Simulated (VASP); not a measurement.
System: LiF (a cell with a defect).

```
CELL_PARAMETERS angstrom
8.01519 0.00000 0.00000
0.00000 8.01519 0.00000
0.00000 0.00000 8.01519
ATOMIC_POSITIONS crystal
F 0.24922 0.00598 0.00604
F 0.24822 0.00697 0.49348
F 0.24822 0.49343 0.00700
F 0.23887 0.49415 0.49422
F 0.75108 0.00155 0.00163
F 0.75260 0.00257 0.49857
F 0.75260 0.49851 0.00264
F 0.76529 0.49889 0.49895
F 0.00634 0.24888 0.00606
F 0.00730 0.24787 0.49350
F 0.00191 0.75073 0.00163
F 0.00293 0.75225 0.49856
F 0.49379 0.24786 0.00698
F 0.49453 0.23851 0.49423
F 0.49886 0.75224 0.00264
F 0.49923 0.76493 0.49894
F 0.00633 0.00599 0.24894
F 0.00191 0.00156 0.75079
F 0.00732 0.49341 0.24793
F 0.00292 0.49851 0.75232
F 0.49376 0.00696 0.24792
F 0.49886 0.00256 0.75231
F 0.49448 0.49412 0.23857
F 0.49924 0.49889 0.76499
F 0.25038 0.25003 0.74899
F 0.25038 0.74891 0.25009
F 0.25073 0.74983 0.74989
F 0.74926 0.25002 0.25008
F 0.75019 0.25039 0.74990
F 0.75017 0.74982 0.25045
F 0.75039 0.75003 0.75009
Li 0.00041 0.00006 0.00012
Li 0.00051 0.00017 0.49944
Li 0.00051 0.49939 0.00023
Li 0.00133 0.49957 0.49965
Li 0.49973 0.00015 0.00021
Li 0.49994 0.00098 0.49966
Li 0.49993 0.49958 0.00103
Li 0.25194 0.25159 0.97581
Li 0.25766 0.25728 0.52133
Li 0.25209 0.74685 0.99682
Li 0.25841 0.74093 0.50305
Li 0.74723 0.25175 0.99682
Li 0.74128 0.25806 0.50306
Li 0.74828 0.74791 0.99880
Li 0.74268 0.74233 0.50153
Li 0.25192 0.97573 0.25167
Li 0.25210 0.99676 0.74690
Li 0.25761 0.52124 0.25732
Li 0.25840 0.50299 0.74104
Li 0.74723 0.99674 0.25182
Li 0.74828 0.99873 0.74797
Li 0.74124 0.50298 0.25813
Li 0.74269 0.50147 0.74241
Li 0.97608 0.25161 0.25169
Li 0.99712 0.25175 0.74689
Li 0.99710 0.74680 0.25182
Li 0.99908 0.74791 0.74796
Li 0.52160 0.25720 0.25730
Li 0.50336 0.25804 0.74107
Li 0.50333 0.74097 0.25809
Li 0.50183 0.74234 0.74240
```

Base run:

| Quantity | Value |
| --- | --- |
| Program | VASP 6.6.1 |
| Functional | PBEsol |
| Potentials or basis | VASP PAW PBE potentials, release 64 (F, Li_sv) |
| Cutoff | 650 eV |
| k mesh | 1 × 1 × 1, shifted |
| Occupations | fermi-dirac, width 0.05 eV |
| Spin | no spin polarisation |

Its results: band gap on the k mesh 7.12 eV; pressure -0.3 GPa; largest force 0.031 eV/Å.

Problem. The run is repeated on the same cell with these changes: functional from PBEsol to r2SCAN; cutoff from 650 eV to 720 eV. What comes out?

Solution. Band gap on the k mesh 7.69 eV; pressure -1.6 GPa; largest force 0.076 eV/Å.

Caveats: the PAW data sets were made with another functional, which shifts forces and pressure a little.

A k mesh can miss the band edges.

Wall time of the runs with 62 atoms in the input: PBEsol single point, 5.1 min; r2SCAN single point, 22 min. They ran on one MPI rank of Intel Xeon Platinum 8488C (Sapphire Rapids). Launch command: `mpirun -np 1 vasp_std > vasp.out`. This isn't a like-for-like benchmark. The hosts were shared with other jobs.
